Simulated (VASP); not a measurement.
# NbTe (P1) in VASP: a series of runs

The runs below take NbTe through single point, with PBE.

All numbers are computed with VASP 6.6.1; they aren't measurements. Logs are shortened: lines on timing, memory, paths and dates and some standing lists are left out, and cuts for length are marked.

### 1 The cell of the first run

The typed cell holds 2 atoms: a = 3.703 Å, b = 3.703 Å, c = 3.694 Å, α = 90.00°, β = 90.00°, γ = 120.00°.

### 2 Single point, PBE

INCAR

```
SYSTEM = NbTe
  ALGO = Normal
  EDIFF = 1E-7
  ENCUT = 520
  GGA = PE
  ISIF = 2
  ISMEAR = -1
  LASPH = .TRUE.
  LCHARG = .FALSE.
  LREAL = .FALSE.
  LWAVE = .FALSE.
  NBANDS = 16
  NELM = 100
  PREC = Accurate
  SIGMA = 0.05
```

KPOINTS

```
k-points
0
G
  6 6 5
  0 0 0
```

POSCAR

```
NbTe
1.0
    3.7029700000      0.0000000000      0.0000000000
   -1.8514900000      3.2068700000      0.0000000000
    0.0000000000      0.0000000000      3.6942100000
Nb Te
1 1
Direct
    0.0207000000      0.0233400000      0.5054400000
    0.6979453490      0.3267407114      0.9915500000
```

Potentials or basis: VASP PAW PBE potentials, release 64 (Nb_sv, Te).

Command:

```console
$ cat potpaw_PBE.64/Nb_sv/POTCAR potpaw_PBE.64/Te/POTCAR > POTCAR
$ mpirun -np 1 vasp_std > vasp.out
```

OUTCAR:

```text
SYSTEM = NbTe
   EDIFF = 1E-7
   ENCUT = 520
   GGA = PE
   ISIF = 2
   ISMEAR = -1
   LASPH = .TRUE.
   LREAL = .FALSE.
   NELM = 100
   PREC = Accurate

 ion  position               nearest neighbor table
   1  0.021  0.023  0.505-   2 2.69   2 2.76   2 2.82   2 2.87   2 2.89   2 2.93
   2  0.698  0.327  0.992-   1 2.69   1 2.76   1 2.82   1 2.87   1 2.89   1 2.93

  LATTYP: Found a hexagonal cell.
 ALAT       =     3.7029700000
 C/A-ratio  =     0.9976343314

  Lattice vectors:

 A1 = (   3.7029700000,   0.0000000000,   0.0000000000)
 A2 = (  -1.8514900000,   3.2068700000,   0.0000000000)
 A3 = (   0.0000000000,   0.0000000000,   3.6942100000)

Analysis of symmetry for initial positions (statically):
=====================================================================
 Subroutine PRICEL returns:
 Original cell was already a primitive cell.

 Routine SETGRP: Setting up the symmetry group for a
 hexagonal supercell.

 Subroutine GETGRP returns: Found  1 space group operations
 (whereof  1 operations were pure point group operations)
 out of a pool of 24 trial point group operations.

The static configuration has the point symmetry C_1 .

Analysis of symmetry for dynamics (positions and initial velocities):
=====================================================================
 Subroutine PRICEL returns:
 Original cell was already a primitive cell.

 Routine SETGRP: Setting up the symmetry group for a
 hexagonal supercell.

 Subroutine GETGRP returns: Found  1 space group operations
 (whereof  1 operations were pure point group operations)
 out of a pool of 24 trial point group operations.

The dynamic configuration has the point symmetry C_1 .

 Subroutine INISYM returns: Found  1 space group operations
 (whereof  1 operations are pure point group operations),
 and found     1 'primitive' translations

----------------------------------------------------------------------------------------

                                     Primitive cell

  volume of cell :      43.8685

  direct lattice vectors                    reciprocal lattice vectors
     3.702970000  0.000000000  0.000000000     0.270053498  0.155915690  0.000000000
    -1.851490000  3.206870000  0.000000000     0.000000000  0.311830539  0.000000000
     0.000000000  0.000000000  3.694210000     0.000000000  0.000000000  0.270693870

  length of vectors
     3.702970000  3.702975887  3.694210000     0.311831035  0.311830539  0.270693870

  position of ions in fractional coordinates (direct lattice)
     0.020700000  0.023340000  0.505440000
     0.697945349  0.326740711  0.991550000

  ion indices of the primitive-cell ions
   primitive index   ion index
                 1           1
                 2           2

----------------------------------------------------------------------------------------

 KPOINTS: k-points

Automatic generation of k-mesh.
 Grid dimensions read from file:
 generate k-points for:    6    6    5

 Generating k-lattice:

  Cartesian coordinates                     Fractional coordinates (reciprocal lattice)
     0.045008916  0.025985948  0.000000000     0.166666667  0.000000000  0.000000000
     0.000000000  0.051971756  0.000000000     0.000000000  0.166666667  0.000000000
     0.000000000  0.000000000  0.054138774     0.000000000  0.000000000  0.200000000

  Length of vectors
     0.051971839  0.051971756  0.054138774

  Shift w.r.t. Gamma in fractional coordinates (k-lattice)
     0.000000000  0.000000000  0.000000000

 Subroutine IBZKPT returns following result:
 ===========================================

 Found     92 irreducible k-points:

 Following reciprocal coordinates:
            Coordinates               Weight
  0.000000  0.000000  0.000000      1.000000
  0.166667  0.000000  0.000000      2.000000
  0.000000  0.166667  0.000000      2.000000
 -0.166667  0.166667  0.000000      2.000000
  0.333333 -0.000000  0.000000      2.000000
  0.000000  0.333333  0.000000      2.000000
[... 16 lines left out ...]
  0.000000  0.166667  0.200000      2.000000
 -0.166667  0.166667  0.200000      2.000000
 [... further k-points ...]
   k-points           NKPTS =     92   k-points in BZ     NKDIM =     92   number of bands    NBANDS=     16
   number of dos      NEDOS =    301   number of ions     NIONS =      2
   total plane-waves  NPLWV =  21952
   dimension x,y,z NGX =    28 NGY =   28 NGZ =   28
   dimension x,y,z NGXF=    56 NGYF=   56 NGZF=   56
   ions per type =               1   1
   NGX,Y,Z   is equivalent  to a cutoff of  12.57, 12.57, 12.60 a.u.
   NGXF,Y,Z  is equivalent  to a cutoff of  25.14, 25.14, 25.20 a.u.
 SYSTEM =  NbTe
   PREC   = accura    normal or accurate (medium, high low for compatibility)
   ISTART =      0    job   : 0-new  1-cont  2-samecut
   ICHARG =      2    charge: 1-file 2-atom 10-const
   ISPIN  =      1    spin polarized calculation?
   LNONCOLLINEAR =      F non collinear calculations
   LSORBIT =      F    spin-orbit coupling
   LASPH  =      T    aspherical Exc in radial PAW
   ENCUT  =  520.0 eV  38.22 Ry    6.18 a.u.   6.89  6.89  6.87*2*pi/ulx,y,z
   NELM   =    100;   NELMIN=  2; NELMDL= -5     # of ELM steps
   EDIFF  = 0.1E-06   stopping-criterion for ELM
   LREAL  =      F    real-space projection
   EDIFFG = 0.1E-05   stopping-criterion for IOM
   NSW    =      0    number of steps for IOM
   IBRION =     -1    ionic relax: 0-MD 1-quasi-New 2-CG
   NFREE  =      0    steps in history (QN), initial steepest desc. (CG)
   ISIF   =      2    stress and relaxation
   ISYM   =      2    0-nonsym 1-usesym 2-fastsym
   POTIM  = 0.5000    time-step for ionic-motion
   TEBEG  =    0.0;   TEEND  =   0.0 temperature during run
   PSTRESS=    0.0 pullay stress
   NELECT =      19.0000    total number of electrons
   NUPDOWN=      -1.0000    fix difference up-down
   EMIN   =  10.00;   EMAX   =-10.00  energy-range for DOS
   EFERMI =   0.00;   METHOD = LEGACY
   ISMEAR =    -1;   SIGMA  =   0.05  broadening in eV -4-tet -1-fermi 0-gaus
   EFERMI_NEDOS =   21; number of points for ismear=-14 and -15
   IALGO  =     38    algorithm
   IMIX   =      4    mixing-type and parameters
     AMIX     =   0.40;   BMIX     =  1.00
     AMIX_MAG =   1.60;   BMIX_MAG =  1.00
  volume/ion in A,a.u.               =      21.93       148.02
  Fermi-wavevector in a.u.,A,eV,Ry     =   1.238630  2.340672 20.874122  1.534205
  Thomas-Fermi vector in A             =   2.373147
   LORBIT       =      0    0 simple, 1 ext, 2 COOP (PROOUT), +10 PAW based schemes
   GGA     = PE    functional components
[... 5 lines left out ...]
 non-spin polarized calculation
  energy-cutoff  :      520.00
  volume of cell :       43.87
 maximum number of plane-waves:      1194
   NGX = 13   NGY = 13   NGZ = 13

 number of electron      19.0000000 magnetization

 Free energy of the ion-electron system (eV)
  ---------------------------------------------------
  ext. energy  EPLUGINS =         0.00000000
  ---------------------------------------------------
  free energy    TOTEN  =       -13.52881626 eV

  energy without entropy =      -13.51598656  energy(sigma->0) =      -13.52240141

 E-fermi :  11.1158     XC(G=0): -11.2718

 val. band max:       11.1028084174   @ k =   0.3333  -0.0000   0.2000
 cond. band min:      11.1307920506   @ k =  -0.3333   0.3333   0.2000
 fundamental gap:      0.0279836332
 Fermi energy:        11.1157733965

 k-point     1 :       0.0000    0.0000    0.0000
  band No.  band energies     occupation
      1     -44.5386      2.00000
      2     -20.7379      2.00000
      3     -20.5782      2.00000
      4     -20.5138      2.00000
      5      -3.2175      2.00000
      6       7.7862      2.00000
[... 8 lines left out ...]
     15      16.8855      0.00000
     16      17.6832      0.00000

 k-point     2 :       0.1667    0.0000    0.0000
  band No.  band energies     occupation
      1     -44.5364      2.00000
      2     -20.7324      2.00000
      3     -20.5991      2.00000
      4     -20.5343      2.00000
      5      -2.8913      2.00000
      6       6.6409      2.00000
[... 8 lines left out ...]
     15      16.9489      0.00000
     16      18.8271      0.00000

 k-point     3 :       0.0000    0.1667    0.0000
  band No.  band energies     occupation
      1     -44.5364      2.00000
      2     -20.7327      2.00000
      3     -20.5918      2.00000
      4     -20.5409      2.00000
      5      -2.8975      2.00000
      6       6.6443      2.00000
[... 8 lines left out ...]
     15      16.8067      0.00000
     16      18.9695      0.00000

 k-point     4 :      -0.1667    0.1667    0.0000
  band No.  band energies     occupation
      1     -44.5364      2.00000
      2     -20.7318      2.00000
      3     -20.6126      2.00000
      4     -20.5223      2.00000
      5      -2.8790      2.00000
      6       6.6424      2.00000
[... 8 lines left out ...]
     15      17.2463      0.00000
     16      19.0764      0.00000

 k-point     5 :       0.3333   -0.0000    0.0000
  band No.  band energies     occupation
      1     -44.5320      2.00000
      2     -20.7213      2.00000
      3     -20.6528      2.00000
      4     -20.5625      2.00000
      5      -2.0955      2.00000
      6       4.8020      2.00000
[... 8 lines left out ...]
     15      17.8029      0.00000
     16      19.7210      0.00000

 k-point     6 :       0.0000    0.3333    0.0000
  band No.  band energies     occupation
      1     -44.5321      2.00000
      2     -20.7222      2.00000
      3     -20.6350      2.00000
      4     -20.5783      2.00000
      5      -2.1207      2.00000
      6       4.8396      2.00000
[... 8 lines left out ...]
     15      17.8502      0.00000
     16      19.7696      0.00000
[... 267 lines left out ...]
 k-point    21 :       0.0000    0.0000    0.2000
  band No.  band energies     occupation
      1     -44.5368      2.00000
      2     -20.7777      2.00000
      3     -20.5738      2.00000
      4     -20.5111      2.00000
      5      -2.8358      2.00000
      6       5.9457      2.00000
[... 8 lines left out ...]
     15      18.2419      0.00000
     16      18.3402      0.00000

 k-point    22 :       0.1667    0.0000    0.2000
  band No.  band energies     occupation
      1     -44.5346      2.00000
      2     -20.7709      2.00000
      3     -20.5942      2.00000
      4     -20.5308      2.00000
      5      -2.5525      2.00000
      6       6.0811      2.00000
[... 8 lines left out ...]
     15      17.0300      0.00000
     16      19.0348      0.00000

 k-point    23 :       0.0000    0.1667    0.2000
  band No.  band energies     occupation
      1     -44.5347      2.00000
      2     -20.7713      2.00000
      3     -20.5869      2.00000
      4     -20.5374      2.00000
      5      -2.5540      2.00000
      6       6.0697      2.00000
[... 8 lines left out ...]
     15      16.9855      0.00000
     16      19.0892      0.00000

 k-point    24 :      -0.1667    0.1667    0.2000
  band No.  band energies     occupation
      1     -44.5346      2.00000
      2     -20.7705      2.00000
      3     -20.6071      2.00000
      4     -20.5191      2.00000
      5      -2.5473      2.00000
      6       6.0451      2.00000
[... 8 lines left out ...]
     15      17.2746      0.00000
     16      18.9262      0.00000

 [... further k-points ...]
[... 5 lines left out ...]
  --------------------------------------------------------------------------------------
  -------------------------------------------------------------------------------------
  Total        0.5679535     -0.6759005      0.3259516     -0.6283775      0.1825194     -0.2175277
  in kB       20.7429367    -24.6854014     11.9044845    -22.9497569      6.6660182     -7.9446004
  external PRESSURE =       2.6540066 kB  Pullay stress =       0.0000000 kB

 VOLUME and BASIS-vectors are now :
 -----------------------------------------------------------------------------
  energy-cutoff  :      520.00
  volume of cell :       43.87
      direct lattice vectors                 reciprocal lattice vectors
     3.702970000  0.000000000  0.000000000     0.270053498  0.155915690  0.000000000
    -1.851490000  3.206870000  0.000000000     0.000000000  0.311830539  0.000000000
     0.000000000  0.000000000  3.694210000     0.000000000  0.000000000  0.270693870

 POSITION                                       TOTAL-FORCE (eV/Angst)
 -----------------------------------------------------------------------------------
      0.03344      0.07485      1.86720         1.014646     -0.910480     -0.528753
      1.97951      1.04781      3.66299        -1.014646      0.910480      0.528753
 -----------------------------------------------------------------------------------
    total drift:                               -0.000087      0.000128     -0.000061

  FREE ENERGIE OF THE ION-ELECTRON SYSTEM (eV)
  ---------------------------------------------------
  free  energy   TOTEN  =       -13.5288162570 eV

  energy  without entropy=      -13.5159865607  energy(sigma->0) =      -13.52240141
```

Run time: 1.9 min. Hardware: 1 thread of AMD EPYC 7R13, shared host; peak memory 0.18 GiB.

Results:

```yaml
Free_energy: -13.5288 eV
Pressure: 0.3 GPa
Largest_force: 1.462 eV/Å
```

Forces in eV/Å, atoms in the order of the input:
```
Nb   1.015 -0.910 -0.529
Te  -1.015  0.910  0.529
```

Stress tensor (GPa, compression positive):
```
 2.07 -2.29 -0.79
-2.29 -2.47  0.67
-0.79  0.67  1.19
```

Caveat: spin-orbit coupling is left out, which moves the levels of the heavy elements; forces of over 1 eV/Å act on the atoms, so gaps and moduli don't describe the material at rest.

### 3 Single point, PBE

This run uses another cell than the first one, of 21.82 Å³/atom, 0.995 times its volume.

INCAR

```
SYSTEM = NbTe
PREC = Accurate ; ENCUT = 520
EDIFF = 1E-6 ; ISMEAR = -1
SIGMA = 0.05 ; LREAL = .FALSE.
LASPH = .TRUE. ; NELM = 100
ALGO = Normal ; ISIF = 2
LWAVE = .FALSE. ; LCHARG = .FALSE.
GGA = PE ; NBANDS = 16
```

KPOINTS

```
Automatic mesh
0
G
  6 6 5
  0 0 0
```

POSCAR

```
NbTe
1.0
    3.6967880686      0.0000000000      0.0000000000
   -1.8483990260      3.2015162839      0.0000000000
    0.0000000000      0.0000000000      3.6880426930
Nb Te
1 1
Direct
    0.0207000000      0.0233400000      0.5054400000
    0.7004400000      0.3317300000      0.9915500000
```

Potentials or basis: VASP PAW PBE potentials, release 64 (Nb_sv, Te).

Command:

```console
$ cat potpaw_PBE.64/Nb_sv/POTCAR potpaw_PBE.64/Te/POTCAR > POTCAR
$ mpirun -np 1 vasp_std > vasp.out
```

It took 1.9 min on 1 thread of AMD EPYC 7R13, shared host; peak memory 0.18 GiB.

Results (log left out):

* Free energy: -13.5416 eV
* Pressure: 0.8 GPa
* Largest force: 1.387 eV/Å

Forces in eV/Å, atoms in the order of the input:
```
Nb   1.009 -0.787 -0.537
Te  -1.009  0.787  0.537
```

Stress tensor (GPa, compression positive):
```
 2.24 -2.35 -0.78
-2.35 -1.67  0.58
-0.78  0.58  1.70
```

Levels at points of the mesh, in eV from the Fermi level:
| k point | band 6 | band 7 | band 8 | band 9 | band 10 | band 11 | band 12 | band 13 | band 14 | band 15 |
| --- | --- | --- | --- | --- | --- | --- | --- | --- | --- | --- |
| (0.00, 0.00, 0.00) | -3.33 | -3.28 | -3.04 | -2.38 | -0.05 | 0.18 | 1.91 | 2.71 | 2.96 | 5.79 |
| (0.50, 0.00, 0.00) | -7.27 | -3.88 | -3.20 | -2.24 | -0.30 | 1.16 | 1.48 | 2.80 | 3.79 | 5.59 |
| (0.00, 0.50, 0.00) | -7.23 | -3.80 | -3.13 | -2.36 | -0.34 | 1.18 | 1.50 | 2.63 | 3.81 | 5.60 |
| (0.50, 0.50, 0.00) | -7.41 | -4.15 | -2.75 | -2.57 | -0.15 | 1.10 | 1.34 | 3.34 | 3.86 | 5.69 |

Caveat: spin-orbit coupling is left out, which moves the levels of the heavy elements; forces of over 1 eV/Å act on the atoms, so gaps and moduli don't describe the material at rest.

### 4 Single point, PBE

This run uses another cell than the first one, of 22.04 Å³/atom, 1.005 times its volume.

INCAR

```
SYSTEM = NbTe
PREC = Accurate
ENCUT = 520
EDIFF = 1E-7
ISMEAR = -1
SIGMA = 0.05
LREAL = .False.
LASPH = .True.
NELM = 100
ALGO = Normal
ISIF = 2
LWAVE = .False.
LCHARG = .False.
GGA = PE
NBANDS = 16
```

KPOINTS

```
Automatic mesh
0
Gamma
  6 6 5
  0 0 0
```

POSCAR

```
NbTe
1.0
    3.7091313591      0.0000000000      0.0000000000
   -1.8545706879      3.2122059000      0.0000000000
    0.0000000000      0.0000000000      3.7003567834
Nb Te
1 1
Direct
    0.0207000000      0.0233400000      0.5054400000
    0.7004400000      0.3317300000      0.9915500000
```

Potentials or basis: VASP PAW PBE potentials, release 64 (Nb_sv, Te).

Command:

```console
$ cat potpaw_PBE.64/Nb_sv/POTCAR potpaw_PBE.64/Te/POTCAR > POTCAR
$ mpirun -np 1 vasp_std > vasp.out
```

OUTCAR:

```text
SYSTEM = NbTe
   PREC = Accurate
   ENCUT = 520
   EDIFF = 1E-7
   ISMEAR = -1
   LREAL = .False.
   LASPH = .True.
   NELM = 100
   ISIF = 2
   GGA = PE

 ion  position               nearest neighbor table
   1  0.021  0.023  0.505-   2 2.70   2 2.77   2 2.83   2 2.86   2 2.90   2 2.93
   2  0.700  0.332  0.992-   1 2.70   1 2.77   1 2.83   1 2.86   1 2.90   1 2.93

  LATTYP: Found a hexagonal cell.
 ALAT       =     3.7091313591
 C/A-ratio  =     0.9976343314

  Lattice vectors:
[... 191 lines left out ...]
      5      -3.2572      2.00000
      6       7.7378      2.00000
[... 433 lines left out ...]
      3     -20.6813      2.00000
      4     -20.5999      2.00000
      5      -2.5932      2.00000
      6       5.9935      2.00000
[... 8 lines left out ...]
     15      17.1672      0.00000
     16      18.8354      0.00000

 [... further k-points ...]
[... 5 lines left out ...]
  --------------------------------------------------------------------------------------
  -------------------------------------------------------------------------------------
  Total        0.2850351     -0.7286791      0.0695192     -0.6102600      0.1560091     -0.2090057
  in kB       10.3583300    -26.4805926      2.5263652    -22.1771793      5.6694537     -7.5953815
  external PRESSURE =      -4.5319658 kB  Pullay stress =       0.0000000 kB

 VOLUME and BASIS-vectors are now :
 -----------------------------------------------------------------------------
  energy-cutoff  :      520.00
  volume of cell :       44.09
      direct lattice vectors                 reciprocal lattice vectors
     3.709131359  0.000000000  0.000000000     0.269604903  0.155656694  0.000000000
    -1.854570688  3.212205900  0.000000000     0.000000000  0.311312547  0.000000000
     0.000000000  0.000000000  3.700356783     0.000000000  0.000000000  0.270244211

 POSITION                                       TOTAL-FORCE (eV/Angst)
 -----------------------------------------------------------------------------------
      0.03349      0.07497      1.87031         0.979773     -0.764315     -0.515328
      1.98281      1.06559      3.66909        -0.979773      0.764315      0.515328
 -----------------------------------------------------------------------------------
    total drift:                               -0.000037      0.000081     -0.000083

  FREE ENERGIE OF THE ION-ELECTRON SYSTEM (eV)
  ---------------------------------------------------
  free  energy   TOTEN  =       -13.5421529182 eV

  energy  without entropy=      -13.5291134874  energy(sigma->0) =      -13.53563320
```

stdout:

```text
POSCAR found type information on POSCAR NbTe
 POSCAR found :  2 types and       2 ions
 scaLAPACK will be used
 LDA part: xc-table for (Slater+PW92), standard interpolation
 POSCAR, INCAR and KPOINTS ok, starting setup
 FFT: planning ... GRIDC
 FFT: planning ... GRID_SOFT
 FFT: planning ... GRID
 WAVECAR not read
 entering main loop
```

Wall time 2.1 min (1 thread of AMD EPYC 7R13, shared host); peak memory 0.18 GiB.

Results:

* Free energy: -13.5422 eV
* Pressure: -0.5 GPa
* Largest force: 1.345 eV/Å

Forces on the atoms (eV/Å):
```
Nb   0.980 -0.764 -0.515
Te  -0.980  0.764  0.515
```

Caveat: spin-orbit coupling is left out, which moves the levels of the heavy elements; forces of over 1 eV/Å act on the atoms, so gaps and moduli don't describe the material at rest.

### 5 Overview

| cell | gap on the mesh (eV) | pressure (GPa) | largest force (eV/Å) |
| --- | --- | --- | --- |
| a = 3.703, b = 3.703, c = 3.694 Å, angles 90.0, 90.0, 120.0°, 2 atoms | none | 0.3 | 1.46 |
| a = 3.697, b = 3.697, c = 3.688 Å, angles 90.0, 90.0, 120.0°, 2 atoms | none | 0.8 | 1.39 |
| a = 3.709, b = 3.709, c = 3.700 Å, angles 90.0, 90.0, 120.0°, 2 atoms | none | -0.5 | 1.35 |

Alike in all rows: task single point; level PBE; potentials or basis VASP PAW PBE potentials, release 64 (Nb_sv, Te); no spin polarisation; k mesh 6 × 6 × 5; cutoff (eV) 520; smearing fermi-dirac 0.05 eV.

Caveats: spin-orbit coupling is left out, which moves the levels of the heavy elements; forces of over 1 eV/Å act on the atoms, so gaps and moduli don't describe the material at rest.

Total energies depend on the potentials used, so only differences within one code and one set of settings carry meaning.
